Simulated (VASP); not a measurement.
## Cr3N: relaxation of cell and atoms with PBE

Crystal: Cr3N.

```
Cr N
1.0
     4.19606    0.00000    0.00000
     0.00000    4.19606    0.00000
     0.00000    0.00000    2.48579
Cr N
3 1
Cartesian
  0.0000 0.0000 1.2429
  2.0980 0.0000 1.2429
  0.0000 2.0980 1.2429
  2.0980 2.0980 0.0000
```

The cell was generated, and may not be a known phase.

```
Program                : VASP 6.6.1
Task                   : relaxation of cell and atoms
Functional             : PBE
Potentials or basis    : VASP PAW PBE potentials, release 64 (Cr_pv, N)
Cutoff                 : 600 eV
k mesh                 : 12 × 12 × 18
Occupations            : gaussian, width 0.1 eV
Spin                   : collinear spin, ferrimagnetic start
Starting moments       : [-0.31, 0.3, 0.3, 0.0] μB
Dipole correction      : no
Further INCAR settings : ALGO = Normal; EDIFF = 1e-06; IBRION = 2; EDIFFG = -0.01; NSW = 100; ISIF = 3
```

* Relaxed volume: 10.93 Å³/atom
* Relaxed cell: a = 4.190 Å, b = 4.190 Å, c = 2.491 Å, α = 90.00°, β = 90.00°, γ = 90.00°
* Space group after relaxing (to 0.1 Å): P4/mmm (No. 123)
* Energy gained by relaxing: 0.1 meV/atom
* Ionic steps: 4
* Pressure after relaxing: -0.1 GPa
* Net moment: -0.02 μB per cell
* Valence electrons inside the program's atomic spheres: Cr 11.53, 11.02 (each value once); N 3.45

Stress tensor (GPa, compression positive):
```
-0.04  0.00  0.00
 0.00 -0.04  0.00
 0.00  0.00 -0.15
```

Step by step:
```
step  energy change (eV)  largest force (eV/Å)  pressure (GPa)  volume (Å³)
   1              0.0000                0.0000           -0.30        43.77
   2             -0.0003                0.0000            0.34        43.64
   3             -0.0004                0.0000            0.17        43.67
   4             -0.0004                0.0000           -0.08        43.72
```

Final structure:
```
CELL_PARAMETERS angstrom
4.18962 0.00000 0.00000
0.00000 4.18962 0.00000
0.00000 0.00000 2.49103
ATOMIC_POSITIONS crystal
Cr 0.00000 0.00000 0.50000
Cr 0.50000 0.00000 0.50000
Cr 0.00000 0.50000 0.50000
N 0.50000 0.50000 0.00000
```

Levels at points of the mesh, in eV from the Fermi level:
Spin up:
```csv
k point,band 17,band 18,band 19,band 20,band 21,band 22,band 23,band 24
"(0.00, 0.00, 0.00)",-2.31,-0.94,-0.73,-0.73,0.95,0.98,1.10,1.10
"(0.50, 0.00, 0.00)",-1.35,-1.06,-0.74,-0.66,-0.21,0.06,0.88,1.01
"(0.50, 0.50, 0.00)",-1.16,-1.16,-0.65,-0.62,-0.44,0.62,0.97,0.97
"(0.00, 0.00, 0.50)",-2.81,-2.81,0.85,1.14,1.68,2.00,2.00,2.29
"(0.50, 0.00, 0.50)",-2.22,-0.91,-0.49,-0.32,-0.27,0.08,1.09,2.03
"(0.50, 0.50, 0.50)",-0.87,-0.66,-0.52,-0.52,-0.46,-0.17,-0.05,-0.05
```
Spin down:
```tsv
k point	band 18	band 19	band 20	band 21	band 22	band 23	band 24
(0.00, 0.00, 0.00)	-0.94	-0.73	-0.73	0.94	0.98	1.08	1.08
(0.50, 0.00, 0.00)	-1.06	-0.75	-0.66	-0.22	0.06	0.87	0.99
(0.50, 0.50, 0.00)	-1.15	-0.65	-0.62	-0.44	0.61	0.96	0.96
(0.00, 0.00, 0.50)	-2.82	0.85	1.13	1.67	2.00	2.00	2.28
(0.50, 0.00, 0.50)	-0.92	-0.50	-0.33	-0.28	0.07	1.09	2.03
(0.50, 0.50, 0.50)	-0.67	-0.51	-0.51	-0.47	-0.17	-0.06	-0.06
```

It took 3.5 min on 4 MPI ranks on Intel(R) Xeon(R) 6975P-C (Granite Rapids) (shared host), peak memory 0.59 GiB a rank.

Caveat: the highest band is partly filled, so the run has too few bands.
